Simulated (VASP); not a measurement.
**GaN: single point with r2SCAN**

Crystal: GaN.

```
Ga N
1.0
     0.00000    2.13524    2.13524
     2.13524    0.00000    2.13524
     2.13524    2.13524    0.00000
Ga N
1 1
Direct
  0.00000 0.00000 0.00000
  0.50000 0.50000 0.50000
```

* Program: VASP 6.6.1
* Task: single point
* Functional: r2SCAN
* Potentials or basis: VASP PAW PBE potentials, release 64 (Ga_d, N_h)
* Cutoff: 1460 eV
* k mesh: 12 × 12 × 12
* Occupations: gaussian, width 0.05 eV
* Spin: no spin polarisation
* Dipole correction: no
* Further INCAR settings: ALGO = Normal; EDIFF = 1e-06; NBANDS = 16

- Pressure: -7.6 GPa
- Band gap on the k mesh: 0.89 eV (least direct gap 2.91 eV)

Levels at points of the mesh, in eV from the valence-band top:
```tsv
k point	band 7	band 8	band 9	band 10	band 11	band 12
(0.00, 0.00, 0.00)	-0.50	-0.50	-0.50	2.41	15.26	15.26
(0.50, 0.00, 0.00)	-8.19	-0.19	-0.19	5.21	9.61	9.61
(0.50, 0.50, 0.00)	-6.99	-3.01	-3.01	0.89	8.45	12.71
```

Run time: 4.7 min on 1 thread of Intel(R) Xeon(R) Platinum 8375C CPU @ 2.90GHz (Ice Lake), with other jobs on the host, peak memory 0.34 GiB.

Caveat: the cell stands under tension; the PAW data sets were made with another functional, which shifts forces and pressure a little. A k mesh can miss the band edges.
